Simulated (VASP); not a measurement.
Runs of VASP 6.6.1 on TePb. The structure is that of space group Fm-3m (No. 225), or close to it. The cells are those of the table. 

| task | level | cell | grid for exact exchange (PRECFOCK) | share of exact exchange | screening parameter | gap on the mesh (eV) | pressure (GPa) |
| --- | --- | --- | --- | --- | --- | --- | --- |
| dielectric tensor | r2SCAN | a = 4.529 Å, angles 60.0°, 2 atoms | - | - | - | 0.96 | - |
| single point | HSE06 | a = 4.806 Å, angles 60.0°, 2 atoms | Normal | 0.25 | 0.2079 1/Å | 1.39 | -4.1 |
| single point | HSE06 | a = 4.575 Å, angles 60.0°, 2 atoms | Normal | 0.25 | 0.2079 1/Å | (a) | 0.8 |
| dielectric tensor | r2SCAN | a = 4.437 Å, angles 60.0°, 2 atoms | - | - | - | 0.79 | - |
| single point | HSE06 | a = 4.529 Å, angles 60.0°, 2 atoms | Normal | 0.25 | 0.2079 1/Å | (b) | 2.3 |
| dielectric tensor | r2SCAN | a = 4.575 Å, angles 60.0°, 2 atoms | - | - | - | (c) | - |
| single point | HSE06 | a = 4.760 Å, angles 60.0°, 2 atoms | Normal | 0.25 | 0.2079 1/Å | 1.34 | (d) |

Alike in all rows: potentials or basis VASP PAW PBE potentials, release 64 (Pb_d, Te); no spin polarisation; k mesh 6 × 6 × 6; cutoff (eV) 520; smearing gaussian 0.01 eV.

Problem. Estimate the missing entries.

Solution. (a) 1.09; (b) 1.00; (c) 1.03; (d) -3.4.

Caveats: the structure was generated, so it needn't be the stable form of TePb; the PAW data sets were made with another functional, which shifts forces and pressure a little; spin-orbit coupling is left out, which moves the levels of the heavy elements; the cell stands under tension (at least some runs).

A k mesh can miss the band edges, and the runs leave out spin-orbit coupling on Pb, Te.

Cost: 7 timed runs behind this (inputs of 2 atoms) took 29 min to 3 h of wall time each (median 37 min), on 1 to 4 MPI ranks of Intel Xeon 6975P-C (Granite Rapids) or virtual AMD Turin. Launch command of the longest: `mpirun -np 1 vasp_std > vasp.out`. The hosts were shared, so the times are rough.
